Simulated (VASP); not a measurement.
# SnHSeS in VASP: further runs

The runs below take SnHSeS through single point, with PBE+D3(BJ).

Program: VASP 6.6.1. These are calculated values, not measurements. Logs are shortened: lines on timing, memory, paths and dates and some standing lists are left out, and cuts for length are marked.

## Step 1: The cell of the first run

The cell holds a slab with vacuum, 4 atoms: a = 3.670 Å, b = 3.670 Å, c = 20.333 Å, α = 90.00°, β = 90.00°, γ = 120.00°.

## Step 2: Single point, PBE+D3(BJ), collinear spin

INCAR

```
PREC = Accurate
ENCUT = 400
EDIFF = 1E-6
ISMEAR = 0
SIGMA = 0.05
LREAL = False
LASPH = True
NELM = 200
ALGO = Normal
ISIF = 2
LWAVE = False
LCHARG = False
ISPIN = 2
MAGMOM = 0 0 0 1
LORBIT = 11
LDIPOL = True
IDIPOL = 3
DIPOL = 0.5 0.5 0.302
GGA = PE
IVDW = 12
NBANDS = 26
GGA_COMPAT = False
NELMDL = -8
```

KPOINTS

```
Automatic mesh
0
Gamma
  9 9 1
```

POSCAR

```
SnHSeS
1.0
    3.6702597540      0.0000000000      0.0000000000
   -1.8351298770      3.1785381854      0.0000000000
    0.0000000000      0.0000000000     20.3330043968
Sn S Se H
1 1 1 1
Direct
    0.0000000000      0.0000000000      0.2826327887
    0.3333333333      0.6666666667      0.3606453947
    0.3333333333      0.6666666667      0.1967244939
    0.8888888889      0.1111111111      0.3680225633
```

Potentials or basis: VASP PAW PBE potentials, release 64 (Sn_d, S, Se, H).

The run is started by

```sh
$ cat potpaw_PBE.64/Sn_d/POTCAR potpaw_PBE.64/S/POTCAR potpaw_PBE.64/Se/POTCAR potpaw_PBE.64/H/POTCAR > POTCAR
$ mpirun -np 1 vasp_std > vasp.out
```

OUTCAR:

```text
PREC = Accurate
   ENCUT = 400
   EDIFF = 1E-6
   ISMEAR = 0
   LREAL = False
   LASPH = True
   NELM = 200
   ISIF = 2
   ISPIN = 2
   LORBIT = 11
   GGA = PE
   IVDW = 12
   NELMDL = -8
 IVDW          = 12

 ion  position               nearest neighbor table
   1  0.000  0.000  0.283-   4 1.87   2 2.65   2 2.65   2 2.65   3 2.75   3 2.75   3 2.75
   2  0.333  0.667  0.361-   1 2.65   1 2.65   1 2.65
   3  0.333  0.667  0.197-   1 2.75   1 2.75   1 2.75
   4  0.889  0.111  0.368-   1 1.87

  LATTYP: Found a hexagonal cell.
 ALAT       =     3.6702597540
 C/A-ratio  =     5.5399360698

  Lattice vectors:

 A1 = (   3.6702597540,   0.0000000000,   0.0000000000)
 A2 = (  -1.8351298770,   3.1785381854,   0.0000000000)
 A3 = (   0.0000000000,   0.0000000000,  20.3330043968)

Analysis of symmetry for initial positions (statically):
=====================================================================
 Subroutine PRICEL returns:
 Original cell was already a primitive cell.

 Routine SETGRP: Setting up the symmetry group for a
 hexagonal supercell.

 Subroutine GETGRP returns: Found  2 space group operations
 (whereof  2 operations were pure point group operations)
 out of a pool of 24 trial point group operations.

The static configuration has the point symmetry C_1h.

Analysis of symmetry for dynamics (positions and initial velocities):
=====================================================================
 Subroutine PRICEL returns:
 Original cell was already a primitive cell.

 Routine SETGRP: Setting up the symmetry group for a
 hexagonal supercell.

 Subroutine GETGRP returns: Found  2 space group operations
 (whereof  2 operations were pure point group operations)
 out of a pool of 24 trial point group operations.

The dynamic configuration has the point symmetry C_1h.

Analysis of structural, dynamic, and magnetic symmetry:
=====================================================================
 Subroutine PRICEL returns:
 Original cell was already a primitive cell.

 Routine SETGRP: Setting up the symmetry group for a
 hexagonal supercell.

 Subroutine GETGRP returns: Found  2 space group operations
 (whereof  2 operations were pure point group operations)
 out of a pool of 24 trial point group operations.

The overall configuration has the point symmetry C_1h.

 Subroutine INISYM returns: Found  2 space group operations
 (whereof  2 operations are pure point group operations),
 and found     1 'primitive' translations

----------------------------------------------------------------------------------------

                                     Primitive cell

  volume of cell :     237.2061

  direct lattice vectors                    reciprocal lattice vectors
     3.670259754  0.000000000  0.000000000     0.272460280  0.157305016  0.000000000
    -1.835129877  3.178538185  0.000000000     0.000000000  0.314610032  0.000000000
     0.000000000  0.000000000 20.333004397     0.000000000  0.000000000  0.049181123

  length of vectors
     3.670259754  3.670259754 20.333004397     0.314610032  0.314610032  0.049181123

  position of ions in fractional coordinates (direct lattice)
     0.000000000  0.000000000  0.282632789
     0.333333333  0.666666667  0.360645395
     0.333333333  0.666666667  0.196724494
     0.888888889  0.111111111  0.368022563

  ion indices of the primitive-cell ions
   primitive index   ion index
                 1           1
                 2           2
                 3           3
                 4           4

----------------------------------------------------------------------------------------

 KPOINTS: Automatic mesh

Automatic generation of k-mesh.
 Grid dimensions read from file:
 generate k-points for:    9    9    1

 Generating k-lattice:

  Cartesian coordinates                     Fractional coordinates (reciprocal lattice)
     0.030273364  0.017478335  0.000000000     0.111111111 -0.000000000  0.000000000
     0.000000000  0.034956670  0.000000000     0.000000000  0.111111111  0.000000000
     0.000000000  0.000000000  0.049181123     0.000000000  0.000000000  1.000000000

  Length of vectors
     0.034956670  0.034956670  0.049181123

  Shift w.r.t. Gamma in fractional coordinates (k-lattice)
     0.000000000  0.000000000  0.000000000

 Subroutine IBZKPT returns following result:
 ===========================================

 Found     25 irreducible k-points:

 Following reciprocal coordinates:
            Coordinates               Weight
  0.000000  0.000000  0.000000      1.000000
  0.111111  0.000000  0.000000      4.000000
 -0.111111  0.111111  0.000000      2.000000
  0.222222  0.000000  0.000000      4.000000
 -0.222222  0.222222  0.000000      2.000000
  0.333333  0.000000  0.000000      4.000000
[... 16 lines left out ...]
 -0.222222 -0.444444  0.000000      4.000000
  0.444444  0.333333  0.000000      4.000000
   k-points           NKPTS =     25   k-points in BZ     NKDIM =     25   number of bands    NBANDS=     26
   number of dos      NEDOS =    301   number of ions     NIONS =      4
   total plane-waves  NPLWV =  80640
   dimension x,y,z NGX =    24 NGY =   24 NGZ =  140
   dimension x,y,z NGXF=    48 NGYF=   48 NGZF=  280
   ions per type =               1   1   1   1
   NGX,Y,Z   is equivalent  to a cutoff of  10.87, 10.87, 11.45 a.u.
   NGXF,Y,Z  is equivalent  to a cutoff of  21.74, 21.74, 22.89 a.u.
 SYSTEM =  unknown system
   PREC   = accura    normal or accurate (medium, high low for compatibility)
   ISTART =      0    job   : 0-new  1-cont  2-samecut
   ICHARG =      2    charge: 1-file 2-atom 10-const
   ISPIN  =      2    spin polarized calculation?
   LNONCOLLINEAR =      F non collinear calculations
   LSORBIT =      F    spin-orbit coupling
   LASPH  =      T    aspherical Exc in radial PAW
   ENCUT  =  400.0 eV  29.40 Ry    5.42 a.u.   5.99  5.99 33.16*2*pi/ulx,y,z
   NELM   =    200;   NELMIN=  2; NELMDL= -8     # of ELM steps
   EDIFF  = 0.1E-05   stopping-criterion for ELM
   LREAL  =      F    real-space projection
   EDIFFG = 0.1E-04   stopping-criterion for IOM
   NSW    =      0    number of steps for IOM
   IBRION =     -1    ionic relax: 0-MD 1-quasi-New 2-CG
   NFREE  =      0    steps in history (QN), initial steepest desc. (CG)
   ISIF   =      2    stress and relaxation
   ISYM   =      2    0-nonsym 1-usesym 2-fastsym
   POTIM  = 0.5000    time-step for ionic-motion
   TEBEG  =    0.0;   TEEND  =   0.0 temperature during run
   PSTRESS=    0.0 pullay stress
   NELECT =      27.0000    total number of electrons
   NUPDOWN=      -1.0000    fix difference up-down
   EMIN   =  10.00;   EMAX   =-10.00  energy-range for DOS
   EFERMI =   0.00;   METHOD = LEGACY
   ISMEAR =     0;   SIGMA  =   0.05  broadening in eV -4-tet -1-fermi 0-gaus
   EFERMI_NEDOS =   21; number of points for ismear=-14 and -15
   IALGO  =     38    algorithm
   IMIX   =      4    mixing-type and parameters
     AMIX     =   0.40;   BMIX     =  1.00
     AMIX_MAG =   1.60;   BMIX_MAG =  1.00
  volume/ion in A,a.u.               =      59.30       400.19
  Fermi-wavevector in a.u.,A,eV,Ry     =   0.793391  1.499292  8.564458  0.629470
  Thomas-Fermi vector in A             =   1.899318
   LORBIT       =     11    0 simple, 1 ext, 2 COOP (PROOUT), +10 PAW based schemes
   GGA     = PE    functional components
   LHFCALC =     F    Hartree Fock is set to
   AEXX    =    0.0000 exact exchange contribution
   IVDW    =    12    specifies the selected vdW correction
   LEPSILON=     F    determine dielectric tensor
   LRPA    =     F    only Hartree local field effects (RPA)
 spin polarized calculation
 Gauss-broadening in eV      SIGMA  =   0.05
  energy-cutoff  :      400.00
  volume of cell :      237.21
 maximum number of plane-waves:      4344
   NGX = 11   NGY = 11   NGZ = 67

 dipolmoment           0.000000      0.000000      0.010342 electrons x Angstroem

 number of electron      27.0000011 magnetization       0.0000224

 dipolmoment           0.000000      0.000000     -0.012665 electrons x Angstroem

 Free energy of the ion-electron system (eV)
  ---------------------------------------------------
  ext. energy  EPLUGINS =         0.00000000
  ---------------------------------------------------
  free energy    TOTEN  =       -13.29937868 eV

  energy without entropy =      -13.29737298  energy(sigma->0) =      -13.29837583

 E-fermi :  -1.9597     XC(G=0):  -3.5378

 val. band max:       -2.0128652686   @ k =   0.3333   0.2222   0.0000
 cond. band min:      -1.9530302460   @ k =   0.3333   0.1111   0.0000
 fundamental gap:      0.0598350226
 Fermi energy:        -1.9596978388

 spin component 1

 k-point     1 :       0.0000    0.0000    0.0000
  band No.  band energies     occupation
      1     -23.9707      1.00000
      2     -23.9677      1.00000
      3     -23.9298      1.00000
      4     -23.8822      1.00000
      5     -23.8757      1.00000
      6     -16.9637      1.00000
[... 661 lines left out ...]
     24       7.2182      0.00000
     25       7.6587      0.00000

 [... further k-points ...]

 spin component 2

 k-point     1 :       0.0000    0.0000    0.0000
  band No.  band energies     occupation
      1     -23.9707      1.00000
      2     -23.9677      1.00000
      3     -23.9298      1.00000
      4     -23.8822      1.00000
      5     -23.8757      1.00000
      6     -16.9637      1.00000
[... 661 lines left out ...]
     24       7.1953      0.00000
     25       7.6555      0.00000

 [... further k-points ...]

 [bands above 25 left out]

------------------------ aborting loop because EDIFF is reached ----------------------------------------

 vacuum level on the upper side and lower side of the slab       (xc-potential included)        -0.096         0.112

 Edisp (eV)   -0.82520

 E8    (eV) :    -0.3592

  FORCE on cell =-STRESS in cart. coord.  units (eV):
  Direction    XX          YY          ZZ          XY          YZ          ZX
  --------------------------------------------------------------------------------------
  -------------------------------------------------------------------------------------
  Total       2.05990     2.97311     3.79603     0.79086     0.59620    -1.03265
  in kB      13.91329    20.08146    25.63981     5.34179     4.02696    -6.97489
  external pressure =       19.88 kB  Pullay stress =        0.00 kB

 VOLUME and BASIS-vectors are now :
 -----------------------------------------------------------------------------
  energy-cutoff  :      400.00
  volume of cell :      237.21
      direct lattice vectors                 reciprocal lattice vectors
     3.670259754  0.000000000  0.000000000     0.272460280  0.157305016  0.000000000
    -1.835129877  3.178538185  0.000000000     0.000000000  0.314610032  0.000000000
     0.000000000  0.000000000 20.333004397     0.000000000  0.000000000  0.049181123

 POSITION                                       TOTAL-FORCE (eV/Angst)
 -----------------------------------------------------------------------------------
      0.00000      0.00000      5.74677         0.507895     -0.293233     -2.510033
     -0.00000      2.11903      7.33300         0.649706     -0.375108      1.675006
     -0.00000      2.11903      4.00000         0.015351     -0.008863      0.065339
      3.05855      0.35317      7.48300        -1.172951      0.677204      0.769688
 -----------------------------------------------------------------------------------
    total drift:                                0.000020     -0.000011     -0.001127

  FREE ENERGIE OF THE ION-ELECTRON SYSTEM (eV)
  ---------------------------------------------------
  free  energy   TOTEN  =       -14.1245836696 eV

  energy  without entropy=      -14.1225779681  energy(sigma->0) =      -14.12358082

 vacuum level on the upper side and lower side of the slab         3.270         3.465

 total charge

# of ion       s       p       d       tot
------------------------------------------
    1        1.134   0.993  10.112  12.239
    2        1.394   2.281   0.000   3.675
    3        1.490   2.283   0.029   3.802
    4        0.466   0.023   0.000   0.489
--------------------------------------------------
tot          4.484   5.580  10.140  20.204

 magnetization (x)

# of ion       s       p       d       tot
------------------------------------------
    1        0.000   0.000  -0.000   0.000
    2       -0.000  -0.000   0.000  -0.000
    3        0.000   0.000  -0.000   0.000
    4        0.000   0.000   0.000   0.000
--------------------------------------------------
tot          0.000   0.000  -0.000   0.000
```

Wall time 13 min (1 thread of Oxide Virtual Turin-like, shared host); peak memory 0.41 GiB.

Results:

```yaml
Free_energy: -14.1246 eV
Largest_force: 2.578 eV/Å
Net_moment: 0.00 μB per cell
Valence_electrons_inside_the_program's_atomic_spheres: Sn 12.24; S 3.67; Se 3.80; H 0.49
Dispersion_energy_per_atom: -0.206 eV
```

Forces on the atoms (eV/Å):
```
Sn   0.508 -0.293 -2.510
S    0.650 -0.375  1.675
Se   0.015 -0.009  0.065
H   -1.173  0.677  0.770
```

Caveat: spin-orbit coupling is left out, which moves the levels of the heavy elements.

[end of part 1 of 2]
